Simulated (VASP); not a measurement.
Runs of VASP 6.6.1 on Be3Mo. The structure is that of space group Fm-3m (No. 225), or close to it. The cells are those of the table. 

```tsv
task	cell	k mesh	gap on the mesh (eV)	pressure (GPa)
single point	a = 3.860 Å, angles 60.0°, 4 atoms	6 × 6 × 6	none	(a)
relaxation of cell and atoms	relaxed from a = 3.927 Å, angles 60.0°, 4 atoms	6 × 6 × 6	none	0.0
single point	a = 3.927 Å, angles 60.0°, 4 atoms	6 × 6 × 6	none	-7.0
single point	a = 3.857 Å, angles 60.0°, 4 atoms	14 × 14 × 14	none	0.2
```

Alike in all rows: level PBE; potentials or basis VASP PAW PBE potentials, release 64 (Be, Mo_sv); no spin polarisation; cutoff (eV) 600; smearing gaussian 0.1 eV.

Fill in the values left out.

(a) 0.1.

Caveats: the cell stands under tension (at least some runs).

A k mesh can miss the band edges, and the runs leave out spin-orbit coupling on Mo.

A gap of «none» marks levels without a gap at the run's occupations.

Wall times with 4 atoms in the input: PBE single point (3 runs), 8.1 to 37 s each on one MPI rank of Intel Xeon 8481C; PBE cell relaxation, 37 s on one MPI rank of Intel Xeon (Emerald Rapids). This isn't a like-for-like benchmark. The hosts were shared with other jobs, which can slow a run.
